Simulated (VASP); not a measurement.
**Si2Mo: single point with PBEsol**

The system is Si2Mo.

```
CELL_PARAMETERS angstrom
-1.55516 1.55516 3.91069
1.55516 -1.55516 3.91069
1.55516 1.55516 -3.91069
ATOMIC_POSITIONS crystal
Si 0.33506 0.33506 0.00000
Si 0.66494 0.66494 0.00000
Mo 0.00000 0.00000 0.00000
```

This cell differs from its parent crystal: strain -0.025 along x and y, +0.000 along z.

```
Program             : VASP 6.6.1
Task                : single point
Functional          : PBEsol
Potentials or basis : VASP PAW PBE potentials, release 64 (Si, Mo_sv)
Cutoff              : 520 eV
k mesh              : 20 × 20 × 20
Occupations         : gaussian, width 0.15 eV
Spin                : no spin polarisation
```

```
Pressure               : 12.6 GPa
Largest force          : 0.112 eV/Å
Band gap on the k mesh : zero (bands 11 and 12 overlap by 0.95 eV)
```

Forces on the atoms (eV/Å):
```
Si   0.000  0.000 -0.112
Si   0.000  0.000  0.112
Mo   0.000  0.000  0.000
```

Stress tensor (GPa, compression positive):
```
15.77  0.00  0.00
 0.00 15.77  0.00
 0.00  0.00  6.23
```

Levels at points of the mesh, in eV from the Fermi level:
```tsv
k point	band 9	band 10	band 11	band 12	band 13	band 14
(0.00, 0.00, 0.00)	-2.70	-2.70	0.51	2.92	3.67	3.87
(0.50, 0.00, 0.00)	-2.91	-2.67	-0.55	2.53	3.35	4.04
(0.50, 0.50, 0.00)	-4.68	-3.52	-1.21	2.62	2.95	3.10
(0.50, 0.50, 0.50)	-0.69	-0.69	-0.31	-0.31	0.64	4.49
```

It took 5 min on 1 thread of Intel(R) Xeon(R) 6975P-C (Granite Rapids), on a shared host, peak memory 0.52 GiB.

Caveat: the cell differs from its parent crystal (strain -0.025 along x and y, +0.000 along z); the stress differs along the axes, from 6 to 16 GPa; the PAW data sets were made with another functional, which shifts forces and pressure a little.
